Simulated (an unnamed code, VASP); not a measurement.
# CF4 in VASP and in the unnamed code

File INCAR:

```
SYSTEM = CF4
PREC = Accurate ; ENCUT = 520
EDIFF = 1E-6 ; ISMEAR = 0
SIGMA = 0.005 ; LREAL = .FALSE.
LASPH = .TRUE. ; NELM = 120
ALGO = Normal ; ISIF = 2
LWAVE = .FALSE. ; LCHARG = .FALSE.
GGA = RE ; IVDW = 12
NBANDS = 24 ; GGA_COMPAT = .FALSE.
NELMDL = -8
```

File KPOINTS:

```
regular mesh
0
G
  1 1 1
  0 0 0
```

File POSCAR:

```
CF4
1.0
   12.5430149288      0.0000000000      0.0000000000
    0.0000000000     13.0430149288      0.0000000000
    0.0000000000      0.0000000000     13.5430149288
C F
1 4
Direct
    0.5029316100      0.5049292900      0.5007954100
    0.4150105600      0.4722389300      0.4547823500
    0.4813564000      0.5208549700      0.5962131100
    0.5794551700      0.4341370100      0.4925754800
    0.5358998400      0.5924861200      0.4596129300
```

Input for the unnamed code:

```yaml
crystal:
  lattice:
    - [12.5430149288, 0.0, 0.0]
    - [0.0, 13.0430149288, 0.0]
    - [0.0, 0.0, 13.5430149288]
  atoms:
    - { symbol: C, position: [0.50293161, 0.50492929, 0.50079541] }
    - { symbol: F, position: [0.41501056, 0.47223893, 0.45478235] }
    - { symbol: F, position: [0.4813564, 0.52085497, 0.59621311] }
    - { symbol: F, position: [0.57945517, 0.43413701, 0.49257548] }
    - { symbol: F, position: [0.53589984, 0.59248612, 0.45961293] }
hamiltonian:
  xc: revpbe
  dispersion: d3bj
kpoints:
  mp_grid: { grid: [1, 1, 1] }
scf:
  occupations: { method: gaussian, width: 0.005 }
  max_iter: 140
  lower_state_search: "off"
output:
  forces: true
```

Alike in both runs: task single point; functional revPBE; dispersion D3(BJ); k mesh 1 × 1 × 1; occupations gaussian, width 0.005 eV; no spin polarisation.

|  | VASP | unnamed code |
| --- | --- | --- |
| version | VASP 6.6.1 | unnamed code |
| potentials or method | VASP PAW PBE potentials, release 64 (C, F) | scalar-relativistic, plane waves, PAW |
| plane-wave cutoff (eV) | 520 | 420 |
| valence electrons in the cell | 32 | 32 |

The unnamed code gave:

| Quantity | Value |
| --- | --- |
| rms of the force components (eV/Å) | 0.150 |

Task: What did VASP give for the same quantities?

Result: rms of the force components (eV/Å): 0.377.

VASP's potentials were made for PBE, not for revPBE. Atom by atom the forces differ by 0.227 eV/Å (rms over components).

Cost of the runs:

|  | VASP | unnamed code |
| --- | --- | --- |
| wall time | not given | 2.7 s |
| run on | 1 core | 2 threads |
| processor | AMD EPYC (Zen 3) | AMD EPYC 7R13 (Zen 3) |
| GPUs | none | 1 NVIDIA H100 GPU |
| launch command | `mpirun -np 1 vasp_gam > vasp.out` | not recorded |

Each run was timed once on a shared host, so it is rough. A run may also have computed things that aren't shown. The unnamed code was a development build. These times show the scale of the cost.
